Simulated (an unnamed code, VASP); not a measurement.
Ru in VASP and in the unnamed code

```xyz
2
Lattice="2.7059 0.0000 0.0000 -1.3530 2.3434 0.0000 0.0000 0.0000 4.2579" Properties=species:S:1:pos:R:3 pbc="T T T"
Ru    0.0000    1.5623    1.0645
Ru    1.3530    0.7811    3.1934
```

Alike in both runs: task single point; functional r2SCAN; k mesh 13 × 13 × 8; occupations methfessel-paxton of order 1, width 0.6 eV; no spin polarisation.

```csv
,VASP,unnamed code
version,VASP 6.6.1,unnamed code
potentials or method,"VASP PAW PBE potentials, release 64 (Ru_sv)","plane waves (500 eV) with PAW, scalar-relativistic"
plane-wave cutoff (eV),620,500
valence electrons in the cell,32,32
```

|  | VASP | unnamed code | unnamed code less VASP |
| --- | --- | --- | --- |
| pressure (GPa) | -0.2 | -0.4 | -0.13 |
| traceless stress, the component that is largest in VASP (GPa) | 0.23 | 0.21 | -0.013 |

VASP's potentials were made for PBE, not for r2SCAN.

Time and hardware:

|  | VASP | unnamed code |
| --- | --- | --- |
| wall time | not given | 2 s |
| run on | 1 core | 2 threads |
| processor | Intel Xeon 6975P-C (Granite Rapids) | Intel Xeon 6975P-C (Granite Rapids) |
| launch command | `mpirun -np 1 vasp_std > vasp.out` | `dft run input.yaml --threads 2 --pin off --max-ram 5120MiB --backend cpu --events-out ev --progress --plain --runs-dir out` |

Each time is that of a single run on a shared host, so it is rough. A time includes anything else that the run computed. The unnamed code was a development build. These times show the scale of the cost.
